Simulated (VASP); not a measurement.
TiO, 6 atoms in the cell. The typed cell holds 6 atoms: a = 5.013 Å, b = 4.898 Å, c = 2.864 Å, α = 91.44°, β = 89.35°, γ = 119.56°.  This cell differs from its parent crystal: atoms moved at random and the cell strained at random.

```yaml
Program: VASP 6.6.1
Task: single point
Functional: PBEsol
Potentials_or_basis: VASP PAW PBE potentials, release 64 (Ti_sv, O)
Cutoff: 520 eV
k_mesh: 8 × 8 × 10
Occupations: gaussian, width 0.1 eV
Spin: no spin polarisation
Dipole_correction: no
Further_INCAR_settings: ALGO = Normal; EDIFF = 1e-06; NBANDS = 36
```

Potentials or basis: VASP PAW PBE potentials, release 64 (Ti_sv, O).

The run is started by

```sh
$ cat potpaw_PBE.64/Ti_sv/POTCAR potpaw_PBE.64/O/POTCAR > POTCAR
$ mpirun -np 1 vasp_std > vasp.out
```

Hardware: 1 thread of Intel Xeon 6975P-C, with other jobs on the host.

Estimate the wall time of this run.

It took 9.2 min on 1 thread of Intel Xeon 6975P-C (shared host), peak memory 0.59 GiB. Counts: scf iterations 16, k points 324.
